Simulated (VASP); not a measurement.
# Li (C2/c) in VASP: single point with BLYP

Aim: the single point of Li with BLYP.

Program: VASP 6.6.1. These are calculated values, not measurements. Logs are shortened: lines on timing, memory, paths and dates and some standing lists are left out, and cuts for length are marked.

## (1) The cell of the first run

The typed cell holds 2 atoms: a = 3.171 Å, b = 3.171 Å, c = 6.049 Å, α = 105.12°, β = 105.12°, γ = 120.13°.

This isn't the form of Li at room conditions, which is bcc.

## (2) Single point, BLYP (22.43 Å³/atom)

File INCAR:

```
SYSTEM = Li
PREC     = Accurate       ! precision mode
ENCUT    = 750            ! plane-wave cutoff, eV
EDIFF    = 1E-6           ! SCF threshold, eV
ISMEAR   = -1             ! smearing method
SIGMA    = 0.1            ! smearing width, eV
LREAL    = .False.        ! projectors in reciprocal space
LASPH    = .True.         ! aspherical terms in the spheres
NELM     = 120            ! most SCF steps
ALGO     = Normal         ! electronic algorithm
ISIF     = 2              ! what is computed and relaxed
LWAVE    = .False.        ! write WAVECAR
LCHARG   = .False.        ! write CHGCAR
GGA      = B5             ! functional
ALDAX    = 1.0          
AGGAX    = 1.0          
AGGAC    = 1.0          
ALDAC    = 0.0          
NBANDS   = 10             ! bands
GGA_COMPAT= .False.
```

File KPOINTS:

```
regular mesh
0
Gamma
  15 15 7
  0 0 0
```

File POSCAR:

```
Li
1.0
   -2.1314219225      1.7550232654      1.5598901953
    1.7550232654     -2.1314219225      1.5598901953
    3.9709053488      3.9709053488     -2.2492650252
Li
2
Direct
    0.9591474779      0.0408525221      1.0000000000
    0.7908525221      0.2091474779      0.5000000000
```

Potentials or basis: VASP PAW PBE potentials, release 64 (Li_sv).

Command:

```sh
> cat potpaw_PBE.64/Li_sv/POTCAR > POTCAR
> mpirun -np 1 vasp_std > vasp.out
```

OUTCAR:

```text
SYSTEM = Li
   PREC = Accurate
   ENCUT = 750
   EDIFF = 1E-6
   ISMEAR = -1
   LREAL = .False.
   LASPH = .True.
   NELM = 120
   ISIF = 2
   GGA = B5

 ion  position               nearest neighbor table
   1  0.959  0.041  0.000-
   2  0.791  0.209  0.500-

  Warning from LATTYP: Got some problem with cell dimensions!
  Tried to take original basis but could not verify dimensions!
  LATTYP: Found a base centered monoclinic cell.
 ALAT       =     3.1648667561
 B/A-ratio  =     1.7366492550
 C/A-ratio  =     1.6295782278
 COS(beta)  =    -0.0006054095

  Lattice vectors:

 A1 = (   2.1314219225,  -1.7550232654,  -1.5598901953)
 A2 = (  -1.7550232654,   2.1314219225,  -1.5598901953)
 A3 = (   3.5945066917,   3.5945066917,   0.8705153654)

Analysis of symmetry for initial positions (statically):
=====================================================================
 Subroutine PRICEL returns:
 Original cell was already a primitive cell.

 Routine SETGRP: Setting up the symmetry group for a
 base centered monoclinic supercell.

 Subroutine GETGRP returns: Found  4 space group operations
 (whereof  2 operations were pure point group operations)
 out of a pool of  4 trial point group operations.

The static configuration has the point symmetry C_2 .
 The point group associated with its full space group is C_2h.

Analysis of symmetry for dynamics (positions and initial velocities):
=====================================================================
 Subroutine PRICEL returns:
 Original cell was already a primitive cell.

 Routine SETGRP: Setting up the symmetry group for a
 base centered monoclinic supercell.

 Subroutine GETGRP returns: Found  4 space group operations
 (whereof  2 operations were pure point group operations)
 out of a pool of  4 trial point group operations.

The dynamic configuration has the point symmetry C_2 .
 The point group associated with its full space group is C_2h.

 Subroutine INISYM returns: Found  4 space group operations
 (whereof  2 operations are pure point group operations),
 and found     1 'primitive' translations

----------------------------------------------------------------------------------------

                                     Primitive cell

  volume of cell :      44.8563

  direct lattice vectors                    reciprocal lattice vectors
    -2.131421922  1.755023265  1.559890195    -0.031211741  0.226092801  0.344047604
     1.755023265 -2.131421922  1.559890195     0.226092801 -0.031211741  0.344047604
[... 79 lines left out ...]
   ISPIN  =      1    spin polarized calculation?
   LNONCOLLINEAR =      F non collinear calculations
   LSORBIT =      F    spin-orbit coupling
   LASPH  =      T    aspherical Exc in radial PAW
   ENCUT  =  750.0 eV  55.12 Ry    7.42 a.u.   7.08  7.08 13.51*2*pi/ulx,y,z
   NELM   =    120;   NELMIN=  2; NELMDL= -5     # of ELM steps
   EDIFF  = 0.1E-05   stopping-criterion for ELM
   LREAL  =      F    real-space projection
[... 7 lines left out ...]
   TEBEG  =    0.0;   TEEND  =   0.0 temperature during run
   PSTRESS=    0.0 pullay stress
   NELECT =       6.0000    total number of electrons
   NUPDOWN=      -1.0000    fix difference up-down
   EMIN   =  10.00;   EMAX   =-10.00  energy-range for DOS
   EFERMI =   0.00;   METHOD = LEGACY
   ISMEAR =    -1;   SIGMA  =   0.10  broadening in eV -4-tet -1-fermi 0-gaus
   EFERMI_NEDOS =   21; number of points for ismear=-14 and -15
   IALGO  =     38    algorithm
   IMIX   =      4    mixing-type and parameters
     AMIX     =   0.40;   BMIX     =  1.00
     AMIX_MAG =   1.60;   BMIX_MAG =  1.00
  volume/ion in A,a.u.               =      22.43       151.35
  Fermi-wavevector in a.u.,A,eV,Ry     =   0.837241  1.582157  9.537321  0.700973
  Thomas-Fermi vector in A             =   1.951099
   LORBIT       =      0    0 simple, 1 ext, 2 COOP (PROOUT), +10 PAW based schemes
   GGA     = B5    functional components
   LHFCALC =     F    Hartree Fock is set to
   AEXX    =    0.0000 exact exchange contribution
   IVDW    =     0    specifies the selected vdW correction
   LEPSILON=     F    determine dielectric tensor
   LRPA    =     F    only Hartree local field effects (RPA)
 non-spin polarized calculation
  energy-cutoff  :      750.00
  volume of cell :       44.86
 maximum number of plane-waves:      2113
   NGX = 15   NGY = 15   NGZ = 27

 number of electron       5.9999997 magnetization

 Free energy of the ion-electron system (eV)
  ---------------------------------------------------
  ext. energy  EPLUGINS =         0.00000000
  ---------------------------------------------------
  free energy    TOTEN  =        -3.12754425 eV

  energy without entropy =       -3.09323199  energy(sigma->0) =       -3.11038812

 E-fermi :   0.7612     XC(G=0):  -6.4048

 val. band max:        0.7594968060   @ k =   0.4667   0.1333   0.4286
 cond. band min:       0.7620168437   @ k =   0.2667   0.0000   0.0000
 fundamental gap:      0.0025200377
 Fermi energy:         0.7611568650

 k-point     1 :       0.0000    0.0000    0.0000
  band No.  band energies     occupation
      1     -46.6222      2.00000
      2     -46.6107      2.00000
      3      -2.6347      2.00000
      4       0.8112      0.75491
      5       3.4001      0.00000
      6      12.0917      0.00000
      7      12.1465      0.00000
      8      13.4406      0.00000
      9      13.4465      0.00000
     10      13.9924      0.00000
[... 287 lines left out ...]
 k-point    24 :       0.2000    0.1333    0.0000
  band No.  band energies     occupation
      1     -46.6136      2.00000
      2     -46.6098      2.00000
      3      -0.8665      2.00000
      4       0.5764      1.72768
      5       6.4550      0.00000
      6       7.4102      0.00000
      7       8.1250      0.00000
      8       9.5830      0.00000
      9      10.4112      0.00000
     10      11.6056      0.00000

 [... further k-points ...]
[... 5 lines left out ...]
  --------------------------------------------------------------------------------------
  -------------------------------------------------------------------------------------
  Total       -0.3727380     -0.3727380     -0.3901095      0.0197531      0.0023292      0.0023292
  in kB      -13.3134521    -13.3134521    -13.9339288      0.7055424      0.0831956      0.0831955
  external PRESSURE =     -13.5202776 kB  Pullay stress =       0.0000000 kB

 VOLUME and BASIS-vectors are now :
 -----------------------------------------------------------------------------
  energy-cutoff  :      750.00
  volume of cell :       44.86
      direct lattice vectors                 reciprocal lattice vectors
    -2.131421922  1.755023265  1.559890195    -0.031211741  0.226092801  0.344047604
     1.755023265 -2.131421922  1.559890195     0.226092801 -0.031211741  0.344047604
     3.970905349  3.970905349 -2.249265025     0.135152172  0.135152172  0.032611973

 POSITION                                       TOTAL-FORCE (eV/Angst)
 -----------------------------------------------------------------------------------
     -1.97265      1.59625      1.55989         0.000235     -0.000235      0.000000
      0.66687      2.92764      0.43526        -0.000235      0.000235     -0.000000
 -----------------------------------------------------------------------------------
    total drift:                                0.000000      0.000000     -0.000000

  FREE ENERGIE OF THE ION-ELECTRON SYSTEM (eV)
  ---------------------------------------------------
  free  energy   TOTEN  =        -3.1275442507 eV

  energy  without entropy=       -3.0932319869  energy(sigma->0) =       -3.11038812
```

It took 5.2 min on 1 thread of Intel Xeon 8259CL, shared host; peak memory 0.37 GiB.

What came out:

| Quantity | Value |
| --- | --- |
| Free energy | -3.1275 eV |
| Pressure | -1.4 GPa |
| Band gap on the k mesh | zero (bands 3 and 4 overlap by 4.26 eV) |

Stress tensor (GPa, compression positive):
```
-1.33  0.07  0.01
 0.07 -1.33  0.01
 0.01  0.01 -1.39
```

Caveat: the PAW data sets were made with another functional, which shifts forces and pressure a little.
